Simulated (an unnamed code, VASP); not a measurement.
## BiRu in VASP and in the unnamed code

```
Ru Bi
1.0
     4.07756    0.00000    0.00000
    -2.03878    3.53127    0.00000
     0.00000    0.00000    5.64025
Ru Bi
2 2
Direct
  0.00000 0.00000 0.00000
  0.00000 0.00000 0.50000
  0.33333 0.66667 0.25000
  0.66666 0.33333 0.75000
```

Alike in both runs: task single point; functional HSE06; k mesh 3 × 3 × 2; no spin polarisation.

|  | VASP | unnamed code |
| --- | --- | --- |
| version | VASP 6.6.1 | unnamed code |
| potentials or method | VASP PAW PBE potentials, release 64 (Ru_pv, Bi_d) | PAW plane waves |
| plane-wave cutoff (eV) | 400 | 420 |
| occupations | fermi-dirac, width 0.1 eV | fermi-dirac |
| valence electrons in the cell | 58 | 62 |

VASP gave:

| Item | Value |
| --- | --- |
| pressure (GPa) | 1.9 |
| traceless stress, the component that is largest in VASP (GPa) | 4.59 |

Task: What did the unnamed code give for the same quantities?

Result: Pressure (GPa): 2.1; traceless stress, the component that is largest in VASP (GPa): 4.66.

VASP's potentials hold 58 valence electrons a cell and the unnamed code's 62, so a difference there can come from the potentials and not from the codes. The unnamed code's warnings: filled band counts differ across k points, stress exchange threshold loose, stress scf threshold loose, structure snapped to symmetry.

The k mesh is coarse, so the values compare programs but aren't converged. Spin-orbit coupling is off throughout.
